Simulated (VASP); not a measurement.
Write the native input for VASP 6.6.1 that does the following.

| Quantity | Value |
| --- | --- |
| Task | single point |
| Functional | PBE |
| Potentials or basis | VASP PAW PBE potentials, release 64 (Ge_d) |
| Cutoff | 410 eV |
| k mesh | 12 × 12 × 1 |
| Occupations | gaussian, width 0.03 eV |
| Spin | no spin polarisation |
| Dipole correction | yes |
| Further INCAR settings | ALGO = Normal; EDIFF = 1e-06; NBANDS = 21; NELMDL = -8 |

The structure of Ge lies in POSCAR:

```
Ge
1.0
    4.0211921142      0.0000000000      0.0000000000
   -2.0105960571      3.4824545244      0.0000000000
    0.0000000000      0.0000000000     16.6848264114
Ge
2
Direct
    0.3333333333      0.6666666667      0.4794775686
    0.6666666667      0.3333333333      0.5205224314
```

These files were run (other wordings do the same):

INCAR

```
PREC = Accurate
ENCUT = 410
EDIFF = 1E-6
ISMEAR = 0
SIGMA = 0.03
LREAL = F
LASPH = T
NELM = 120
ALGO = Normal
ISIF = 2
LWAVE = F
LCHARG = T
LDIPOL = T
IDIPOL = 3
DIPOL = 0.5 0.5 0.500
GGA = PE
LELF = T
LVHAR = T
LVACPOTAV = T
NBANDS = 21
GGA_COMPAT = F
NELMDL = -8
```

KPOINTS

```
regular mesh
0
Gamma
  12 12 1
```

Potentials or basis: VASP PAW PBE potentials, release 64 (Ge_d).

Command:

```console
$ cat potpaw_PBE.64/Ge_d/POTCAR > POTCAR
$ mpirun -np 1 vasp_std > vasp.out
```

It gave:

```json
{
 "Largest force": "0.006 eV/Å",
 "Band gap on the k mesh": "zero (filled and empty bands touch)"
}
```

It took 73 s on 1 thread of Intel Xeon 8481C (shared host), peak memory 0.29 GiB.
